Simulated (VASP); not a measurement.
Wanted: the native input for a VASP 6.6.1 run.

```yaml
Task: band structure
Functional: PBEsol
Potentials_or_basis: VASP PAW PBE potentials, release 64 (Ga_d, As)
Cutoff: 520 eV
k_mesh: 6 × 6 × 3
Occupations: gaussian, width 0.03 eV
Spin: no spin polarisation
Further_INCAR_settings: ALGO = Normal; EDIFF = 1e-06; NBANDS = 26
```

The structure of GaAs lies in POSCAR:

```
GaAs                                    
1.0
    3.9903178739      0.0000000000      0.0000000000
   -1.9951589370      3.4557166546      0.0000000000
    0.0000000000      0.0000000000      6.5784331285
  Ga              As            
     2     2
Direct
     0.3333333300000021    0.6666666699999979    0.0000184697504579
     0.6666666699999979    0.3333333300000021    0.5000184697504579
     0.3333333300000021    0.6666666699999979    0.3739815302495444
     0.6666666699999979    0.3333333300000021    0.8739815302495444
```

One way to write it, as run:

INCAR

```
SYSTEM = GaAs
  ALGO = Normal
  EDIFF = 1E-6
  ENCUT = 520
  GGA = PS
  ISIF = 2
  ISMEAR = 0
  KPAR = 4
  LASPH = .True.
  LCHARG = .False.
  LREAL = .False.
  LWAVE = .False.
  NBANDS = 26
  NELM = 80
  PREC = Accurate
  SIGMA = 0.03
```

KPOINTS

```
k-points
0
Gamma
  6 6 3
  0 0 0
```

KPOINTS_OPT

```
explicit points
6
Reciprocal
 0.0000000000  0.0000000000  0.0000000000 1
 0.0000000000  0.0000000000  0.5000000000 1
 0.3333333333  0.3333333333  0.5000000000 1
 0.3333333333  0.3333333333  0.0000000000 1
 0.5000000000  0.0000000000  0.5000000000 1
 0.5000000000  0.0000000000  0.0000000000 1
```

Potentials or basis: VASP PAW PBE potentials, release 64 (Ga_d, As).

Launch:

```sh
$ cat potpaw_PBE.64/Ga_d/POTCAR potpaw_PBE.64/As/POTCAR > POTCAR
$ mpirun -np 4 vasp_std > vasp.out
```

It gave:

The pressure is 0.0 GPa and the largest force is 0.004 eV/Å. The band gap on the k mesh is 0.43 eV and the band gap along the path is 0.43 eV.

Caveat: the PAW data sets were made with another functional, which shifts forces and pressure a little.

It took 16 s on 4 MPI ranks on Intel(R) Xeon(R) Platinum 8259CL CPU @ 2.50GHz (Skylake/Cascade Lake), with other jobs on the host, peak memory 0.23 GiB a rank.
